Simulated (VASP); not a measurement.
# Be13Zn3Se16 (P1) in VASP: single point with HSE06

Aim: the single point of Be13Zn3Se16 with HSE06.

All numbers are computed with VASP 6.6.1; they aren't measurements. Logs are shortened: lines on timing, memory, paths and dates and some standing lists are left out, and cuts for length are marked.

## 1. The cell of the first run

The typed cell holds 128 atoms: a = 14.778 Å, b = 14.778 Å, c = 14.778 Å, α = 60.00°, β = 60.00°, γ = 60.00°.

## 2. Single point, HSE06

The input, POSCAR:

```
Be13Zn3Se16
1.0
    0.0000000000     10.4498330000     10.4498330000
   10.4498330000      0.0000000000     10.4498330000
   10.4498330000     10.4498330000      0.0000000000
Be Zn Se
52 12 64
Direct
    0.9990470000      0.9991080000      0.0016060000
    0.0018920000      0.4980380000      0.9995540000
    0.0029210000      0.0017060000      0.4972800000
    0.2497710000      0.2476900000      0.2515360000
    0.4996260000      0.0001210000      0.4970000000
    0.7511530000      0.2480120000      0.2500250000
[... 120 lines left out ...]
    0.0692230000      0.8176500000      0.8157720000
    0.5485150000      0.8152880000      0.8167820000
```

The input, INCAR.step1:

```
SYSTEM = Be13Zn3Se16
PREC = Accurate ; ENCUT = 520
EDIFF = 1E-5 ; ISMEAR = -1
SIGMA = 0.05 ; LREAL = Auto
LASPH = .TRUE. ; NELM = 100
ALGO = Normal ; ISIF = 2
LWAVE = .TRUE. ; LCHARG = .FALSE.
GGA = PE ; NBANDS = 386
NCORE = 2
```

The input, INCAR.step2:

```
SYSTEM = Be13Zn3Se16
PREC = Accurate ; ENCUT = 520
EDIFF = 1E-7 ; ISMEAR = -1
SIGMA = 0.05 ; LREAL = Auto
LASPH = .TRUE. ; NELM = 100
ALGO = Normal ; ISIF = 2
LWAVE = .FALSE. ; LCHARG = .FALSE.
GGA = PE ; LHFCALC = .TRUE.
HFSCREEN = 0.2079 ; PRECFOCK = Fast
ISTART = 1 ; NBANDS = 386
```

The input, KPOINTS:

```
regular mesh
0
G
  1 1 1
  0 0 0
```

Potentials or basis: VASP PAW PBE potentials, release 64 (Be, Zn, Se).

Run with:

```sh
$ cat potpaw_PBE.64/Be/POTCAR potpaw_PBE.64/Zn/POTCAR potpaw_PBE.64/Se/POTCAR > POTCAR
$ cp INCAR.step1 INCAR
$ mpirun -np 8 vasp_gam > vasp.out
$ cp INCAR.step2 INCAR
$ mpirun -np 8 vasp_gam > vasp.out
```

OUTCAR:

```text
SYSTEM = Be13Zn3Se16
   PREC = Accurate
   ENCUT = 520
   EDIFF = 1E-7
   ISMEAR = -1
   LREAL = Auto
   LASPH = .TRUE.
   NELM = 100
   ISIF = 2
   GGA = PE
   LHFCALC = .TRUE.
   HFSCREEN = 0.2079
   PRECFOCK = Fast
   ISTART = 1

 ion  position               nearest neighbor table
   1  0.999  0.999  0.002- 114 2.22  87 2.24 101 2.24  65 2.25
   2  0.002  0.498  1.000- 119 2.21  67 2.22  93 2.23  97 2.24
   3  0.003  0.002  0.497- 120 2.23  81 2.23 109 2.24  68 2.26
   4  0.250  0.248  0.252- 115 2.21  82 2.23  98 2.25  69 2.27
   5  0.500  0.000  0.497-  83 2.22 117 2.23  71 2.23 111 2.25
   6  0.751  0.248  0.250-  84 2.20 100 2.22  72 2.25 118 2.27
[... 120 lines left out ...]
 127  0.069  0.818  0.816-  18 2.21  12 2.21  31 2.22  64 2.40
 128  0.549  0.815  0.817-  52 2.23  22 2.23  34 2.25  56 2.40

  LATTYP: Found a face centered cubic cell.
 ALAT       =    20.8996660000

  Lattice vectors:

 A1 = (   0.0000000000,  10.4498330000,  10.4498330000)
 A2 = (  10.4498330000,   0.0000000000,  10.4498330000)
 A3 = (  10.4498330000,  10.4498330000,   0.0000000000)

Analysis of symmetry for initial positions (statically):
=====================================================================
 Subroutine PRICEL returns:
 Original cell was already a primitive cell.

 Routine SETGRP: Setting up the symmetry group for a
 face centered cubic supercell.

 Subroutine GETGRP returns: Found  1 space group operations
 (whereof  1 operations were pure point group operations)
 out of a pool of 48 trial point group operations.

The static configuration has the point symmetry C_1 .

Analysis of symmetry for dynamics (positions and initial velocities):
=====================================================================
 Subroutine PRICEL returns:
 Original cell was already a primitive cell.

 Routine SETGRP: Setting up the symmetry group for a
 face centered cubic supercell.

 Subroutine GETGRP returns: Found  1 space group operations
 (whereof  1 operations were pure point group operations)
 out of a pool of 48 trial point group operations.

The dynamic configuration has the point symmetry C_1 .

 Subroutine INISYM returns: Found  1 space group operations
 (whereof  1 operations are pure point group operations),
 and found     1 'primitive' translations

----------------------------------------------------------------------------------------

                                     Primitive cell

  volume of cell :    2282.2228

  direct lattice vectors                    reciprocal lattice vectors
     0.000000000 10.449833000 10.449833000    -0.047847655  0.047847655  0.047847655
    10.449833000  0.000000000 10.449833000     0.047847655 -0.047847655  0.047847655
    10.449833000 10.449833000  0.000000000     0.047847655  0.047847655 -0.047847655

  length of vectors
    14.778295553 14.778295553 14.778295553     0.082874569  0.082874569  0.082874569

  position of ions in fractional coordinates (direct lattice)
     0.999047000  0.999108000  0.001606000
     0.001892000  0.498038000  0.999554000
     0.002921000  0.001706000  0.497280000
     0.249771000  0.247690000  0.251536000
     0.499626000  0.000121000  0.497000000
     0.751153000  0.248012000  0.250025000
[... 120 lines left out ...]
     0.069223000  0.817650000  0.815772000
     0.548515000  0.815288000  0.816782000

  ion indices of the primitive-cell ions
   primitive index   ion index
                 1           1
                 2           2
                 3           3
                 4           4
                 5           5
                 6           6
[... 85 lines left out ...]
                92          92
                93          93
   k-points           NKPTS =      1   k-points in BZ     NKDIM =      1   number of bands    NBANDS=    392
   number of dos      NEDOS =    301   number of ions     NIONS =    128
   total plane-waves  NPLWV = ******
   dimension x,y,z NGX =   112 NGY =  112 NGZ =  112
   dimension x,y,z NGXF=   224 NGYF=  224 NGZF=  224
   ions per type =              52  12  64
   NGX,Y,Z   is equivalent  to a cutoff of  12.60, 12.60, 12.60 a.u.
   NGXF,Y,Z  is equivalent  to a cutoff of  25.20, 25.20, 25.20 a.u.
 SYSTEM =  Be13Zn3Se16
   PREC   = accura    normal or accurate (medium, high low for compatibility)
   ISTART =      1    job   : 0-new  1-cont  2-samecut
   ICHARG =      0    charge: 1-file 2-atom 10-const
   ISPIN  =      1    spin polarized calculation?
   LNONCOLLINEAR =      F non collinear calculations
   LSORBIT =      F    spin-orbit coupling
   LASPH  =      T    aspherical Exc in radial PAW
   ENCUT  =  520.0 eV  38.22 Ry    6.18 a.u.  27.48 27.48 27.48*2*pi/ulx,y,z
   NELM   =    100;   NELMIN=  2; NELMDL=  0     # of ELM steps
   EDIFF  = 0.1E-06   stopping-criterion for ELM
   LREAL  =      T    real-space projection
   EDIFFG = 0.1E-05   stopping-criterion for IOM
   NSW    =      0    number of steps for IOM
   IBRION =     -1    ionic relax: 0-MD 1-quasi-New 2-CG
   NFREE  =      0    steps in history (QN), initial steepest desc. (CG)
   ISIF   =      2    stress and relaxation
   ISYM   =      3    0-nonsym 1-usesym 2-fastsym
   POTIM  = 0.5000    time-step for ionic-motion
   TEBEG  =    0.0;   TEEND  =   0.0 temperature during run
   PSTRESS=    0.0 pullay stress
   NELECT =     632.0000    total number of electrons
   NUPDOWN=      -1.0000    fix difference up-down
   EMIN   =  10.00;   EMAX   =-10.00  energy-range for DOS
   EFERMI =   0.00;   METHOD = LEGACY
   ISMEAR =    -1;   SIGMA  =   0.05  broadening in eV -4-tet -1-fermi 0-gaus
   EFERMI_NEDOS =   21; number of points for ismear=-14 and -15
   IALGO  =     38    algorithm
   IMIX   =      1    mixing-type and parameters
     AMIX     =   0.40;   BMIX     =  1.00
     AMIX_MAG =   1.60;   BMIX_MAG =  1.00
  volume/ion in A,a.u.               =      17.83       120.32
  Fermi-wavevector in a.u.,A,eV,Ry     =   1.067074  2.016477 15.492230  1.138647
  Thomas-Fermi vector in A             =   2.202679
   LORBIT       =      0    0 simple, 1 ext, 2 COOP (PROOUT), +10 PAW based schemes
   GGA     = PE    functional components
   LHFCALC =     T    Hartree Fock is set to
   PRECFOCK=fast      Normal, Fast or Accurate (Low or Medium for compatibility)
   ENCUT4O =  -1.0   cutoff for four orbital integrals eV
   NKREDX  =     1    reduce k-point grid by
   NKREDY  =     1    reduce k-point grid by
   NKREDZ  =     1    reduce k-point grid by
   AEXX    =    0.2500 exact exchange contribution
   HFSCREEN=    0.2079 screening length (either q_TF or 0.3 A-1)
   HFSCREENC=   0.2079 screening length for correlation (either q_TF or 0.3 A-1)
   ENCUTFOCK=  -1.0 apply spherical cutoff to Coloumb kernel
   IVDW    =     0    specifies the selected vdW correction
   LEPSILON=     F    determine dielectric tensor
   LRPA    =     F    only Hartree local field effects (RPA)
 non-spin polarized calculation
  energy-cutoff  :      520.00
  volume of cell :     2282.22
 maximum number of plane-waves:     30764
 NGX is ok and might be reduce to   112

 number of electron     632.0000001 magnetization

 Free energy of the ion-electron system (eV)
  ---------------------------------------------------
  ext. energy  EPLUGINS =         0.00000000
  ---------------------------------------------------
  free energy    TOTEN  =      -609.40705373 eV

  energy without entropy =     -609.40705373  energy(sigma->0) =     -609.40705373

 E-fermi :   3.8410     XC(G=0):  -7.8770

 val. band max:        2.5693173161   @ k =   0.0000   0.0000   0.0000
 cond. band min:       6.0025016445   @ k =   0.0000   0.0000   0.0000
 fundamental gap:      3.4331843284
 Fermi energy:         3.8410215556

 k-point     1 :       0.0000    0.0000    0.0000
  band No.  band energies     occupation
      1     -12.5331      2.00000
      2     -11.9763      2.00000
      3     -11.9658      2.00000
      4     -11.9599      2.00000
      5     -11.9467      2.00000
      6     -11.9330      2.00000
[... 320 lines left out ...]
    327       7.1725      0.00000
    328       7.1908      0.00000
 [bands above 328 left out]

------------------------ aborting loop because EDIFF is reached ----------------------------------------

  FORCE on cell =-STRESS in cart. coord.  units (eV):
  Direction    XX          YY          ZZ          XY          YZ          ZX
  --------------------------------------------------------------------------------------
  -------------------------------------------------------------------------------------
  Total       24.1906600     24.6515447     22.5744065     -0.3654201     -0.0905165     -0.5899947
  in kB       16.9824465     17.3059990     15.8477962     -0.2565340     -0.0635449     -0.4141910
  external PRESSURE =      16.7120806 kB  Pullay stress =       0.0000000 kB

 VOLUME and BASIS-vectors are now :
 -----------------------------------------------------------------------------
  energy-cutoff  :      520.00
  volume of cell :     2282.22
      direct lattice vectors                 reciprocal lattice vectors
     0.000000000 10.449833000 10.449833000    -0.047847655  0.047847655  0.047847655
    10.449833000  0.000000000 10.449833000     0.047847655 -0.047847655  0.047847655
    10.449833000 10.449833000  0.000000000     0.047847655  0.047847655 -0.047847655

 POSITION                                       TOTAL-FORCE (eV/Angst)
 -----------------------------------------------------------------------------------
     10.45729     10.45666     20.88039         0.024184      0.016297      0.021622
     15.64959     10.46494      5.22419         0.015896      0.021958      0.044958
      5.21432      5.22702      0.04835         0.013937      0.032639      0.022363
      5.21683      5.23857      5.19838         0.017383      0.006355      0.003083
      5.19483     10.41458      5.22227         0.031774     -0.001546      0.016149
      5.20440     10.46214     10.44111        -0.016924      0.027821      0.035831
[... 120 lines left out ...]
     17.06899      9.24805      9.26767         0.024485      0.020455      0.052471
     17.05486     14.26713     14.25151         0.101739     -0.100726     -0.074339
 -----------------------------------------------------------------------------------
    total drift:                               -0.011409      0.001370      0.005365

  FREE ENERGIE OF THE ION-ELECTRON SYSTEM (eV)
  ---------------------------------------------------
  free  energy   TOTEN  =      -609.4070537276 eV

  energy  without entropy=     -609.4070537276  energy(sigma->0) =     -609.40705373
```

Run time: 68 min. Hardware: 8 MPI ranks of Intel Xeon Platinum 8259CL at 2.50GHz (Skylake/Cascade Lake), shared host; peak memory 1.4 GiB.

Results:

| Item | Value |
| --- | --- |
| Free energy | -609.4071 eV |
| Pressure | 1.7 GPa |
| Largest force | 0.209 eV/Å |
| Band gap on the k mesh | 3.43 eV |

Forces in eV/Å, atoms in the order of the input:
```
Be   0.024  0.016  0.022
Be   0.016  0.022  0.045
Be   0.014  0.033  0.022
Be   0.017  0.006  0.003
Be   0.032 -0.002  0.016
Be  -0.017  0.028  0.036
Be   0.017  0.015  0.033
Be   0.020  0.022  0.016
Be   0.055  0.025  0.011
Be   0.002  0.018  0.035
Be   0.009  0.032  0.018
Be   0.031  0.048  0.015
Be   0.021  0.022  0.012
Be   0.030  0.007 -0.001
Be   0.012  0.037  0.032
Be   0.031  0.056  0.032
Be   0.009  0.016  0.006
Be   0.040  0.039  0.013
Be   0.001  0.030  0.013
Be   0.036  0.017  0.040
Be   0.035  0.040  0.035
Be   0.006  0.024  0.027
Be   0.020  0.006  0.052
Be   0.044  0.029  0.003
Be   0.014  0.007  0.015
Be   0.016  0.025  0.023
Be  -0.021  0.031  0.036
Be   0.038  0.025 -0.005
Be   0.009  0.011  0.033
Be   0.002  0.017  0.039
Be   0.018  0.042  0.021
Be   0.003  0.005  0.024
Be   0.029  0.014  0.028
Be   0.011  0.047 -0.006
Be   0.001  0.012  0.031
Be   0.050  0.027  0.032
Be   0.036  0.045 -0.007
Be   0.012 -0.006  0.016
Be   0.029  0.028 -0.013
Be   0.007  0.014  0.018
Be   0.054  0.019  0.015
Be   0.024  0.041  0.024
Be   0.004  0.035  0.011
Be   0.047 -0.005 -0.017
Be   0.020  0.021  0.033
Be   0.011  0.038  0.051
Be   0.022  0.036  0.041
Be   0.036  0.049 -0.005
Be   0.020  0.018  0.015
Be   0.003  0.020  0.020
Be  -0.022  0.001  0.050
Be   0.020  0.022 -0.033
Zn  -0.016 -0.013 -0.026
Zn  -0.009 -0.017 -0.014
Zn  -0.025 -0.004 -0.016
Zn  -0.014 -0.013 -0.019
Zn  -0.005 -0.011 -0.009
Zn  -0.015 -0.004 -0.023
Zn  -0.009 -0.017 -0.012
Zn  -0.020 -0.022 -0.020
Zn  -0.006  0.001 -0.009
Zn  -0.015 -0.019 -0.005
Zn  -0.021 -0.032 -0.026
Zn  -0.012 -0.002 -0.006
Se  -0.042 -0.008 -0.007
Se  -0.024  0.159 -0.022
Se  -0.117 -0.084  0.116
Se  -0.039 -0.017 -0.026
Se  -0.011 -0.027 -0.021
Se   0.181 -0.070 -0.034
Se   0.108 -0.079 -0.111
Se  -0.011 -0.021 -0.030
Se  -0.030 -0.014 -0.027
Se  -0.019 -0.016 -0.019
Se   0.088 -0.097 -0.087
Se  -0.003 -0.029 -0.052
Se  -0.004 -0.038 -0.033
Se  -0.031  0.165 -0.046
Se  -0.115  0.094 -0.075
Se   0.177 -0.047 -0.034
Se   0.000 -0.039 -0.014
Se   0.081 -0.076 -0.068
Se  -0.022 -0.026 -0.041
Se  -0.107  0.086 -0.095
Se   0.045  0.053  0.026
Se  -0.018 -0.025 -0.014
Se   0.096 -0.114 -0.080
Se  -0.016 -0.026 -0.022
Se  -0.033 -0.014 -0.036
Se  -0.018 -0.047 -0.028
Se  -0.201  0.034  0.039
Se  -0.079 -0.103  0.085
Se  -0.097  0.097 -0.091
Se  -0.009 -0.023 -0.027
Se   0.026 -0.188  0.033
Se  -0.163  0.039  0.029
Se  -0.016 -0.023 -0.015
Se  -0.013 -0.018 -0.030
Se  -0.037  0.171 -0.021
Se  -0.075 -0.073  0.085
Se  -0.012 -0.022 -0.041
Se  -0.016 -0.033 -0.015
Se  -0.042 -0.019 -0.017
Se  -0.064  0.075 -0.061
Se   0.020  0.041  0.038
Se  -0.085 -0.066  0.088
Se   0.108 -0.080 -0.124
Se  -0.089  0.081 -0.081
Se  -0.069 -0.091  0.103
Se  -0.038 -0.042  0.002
Se  -0.024 -0.028 -0.012
Se  -0.116  0.096  0.141
Se   0.097 -0.086 -0.110
Se  -0.017 -0.035 -0.030
Se  -0.074  0.105 -0.077
Se   0.094 -0.061 -0.078
Se  -0.099 -0.089  0.102
Se   0.009 -0.033 -0.071
Se   0.027  0.029  0.028
Se   0.030  0.037  0.034
Se  -0.024 -0.039 -0.024
Se  -0.066 -0.030  0.013
Se  -0.020 -0.024 -0.012
Se  -0.007 -0.028 -0.016
Se   0.125 -0.121  0.116
Se  -0.057 -0.088  0.082
Se   0.024  0.020  0.052
Se   0.102 -0.101 -0.074
```

Caveat: the k points lie up to 0.52 Å⁻¹ apart; the PAW data sets were made with another functional, which shifts forces and pressure a little. A k mesh can miss the band edges.
